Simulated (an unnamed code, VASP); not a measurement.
**One calculation of Al2Pt, two programs**

The input INCAR:

```
  PREC = Accurate
  ENCUT = 520
  EDIFF = 1E-8
  ISMEAR = -1
  SIGMA = 0.08
  LREAL = F
  LASPH = T
  NELM = 100
  ALGO = Normal
  ISIF = 2
  LWAVE = F
  LCHARG = F
  LEFG = T
  NBANDS = 15
```

KPOINTS

```
Automatic mesh
0
Gamma
  12 12 12
```

POSCAR

```
Al2Pt
1.0
    0.0000000000      3.0141000000      2.9550000000
    3.0141000000      0.0000000000      2.9550000000
    3.0141000000      3.0141000000      0.0000000000
Al Pt
2 1
Direct
    0.2500000000      0.2500000000      0.2500000000
    0.7500000000      0.7500000000      0.7500000000
    0.0000000000      0.0000000000      0.0000000000
```

Input for the unnamed code:

```yaml
crystal:
  lattice:
    - [0.0, 3.0141, 2.955]
    - [3.0141, 0.0, 2.955]
    - [3.0141, 3.0141, 0.0]
  atoms:
    - { symbol: Al, position: [0.25, 0.25, 0.25] }
    - { symbol: Al, position: [0.75, 0.75, 0.75] }
    - { symbol: Pt, position: [0.0, 0.0, 0.0] }
kpoints:
  mp_grid: { grid: [12, 12, 12] }
scf:
  occupations: { method: fermi_dirac, width: 0.08 }
hamiltonian:
  xc: lda
  pseudopotentials: { kind: all_electron, datasets: crystal }
output:
  forces: true
  stress: true
  eigenvalues: true
  efg: { contact_densities: true }
```

Change from the starting cell: equal xx and yy strain of +2 %, crystal datasets.

Alike in both runs: task electric field gradients; functional LDA; k mesh 12 × 12 × 12; occupations fermi-dirac, width 0.08 eV; no spin polarisation.

|  | VASP | unnamed code |
| --- | --- | --- |
| version | VASP 6.6.1 | unnamed code |
| potentials or method | VASP PAW LDA potentials, release 64 (Al, Pt), cutoff 520 eV | all-electron PAW with datasets made for the crystal, scalar-relativistic |

|  | VASP | unnamed code | unnamed code less VASP |
| --- | --- | --- | --- |
| pressure (GPa) | -8.3 | -8.5 | -0.25 |
| traceless stress, the component that is largest in VASP (GPa) | 0.92 | 0.92 | +0.007 |
| size of Vzz on the site where it differs most (V/Å²) | 22.8 | 15.3 | -7.50 |

LDA's correlation is that of Perdew and Zunger in VASP and of Perdew and Wang (1992) in the unnamed code. The unnamed code ran all-electron here, and VASP with PAW potentials.

Neither program's run includes spin-orbit coupling.

Cost of the runs:

- unnamed code: 23 s of wall time on 1 thread of an Arm Neoverse V1, started by `dft run input.yaml --threads 1 --pin off --max-ram 4096MiB --backend cpu --events-out ev --progress --plain --runs-dir out`.

Each run was timed once on a host shared with other jobs, which can slow it. A time includes anything else that the run computed. The unnamed code was a development build. These times show the scale of the cost.
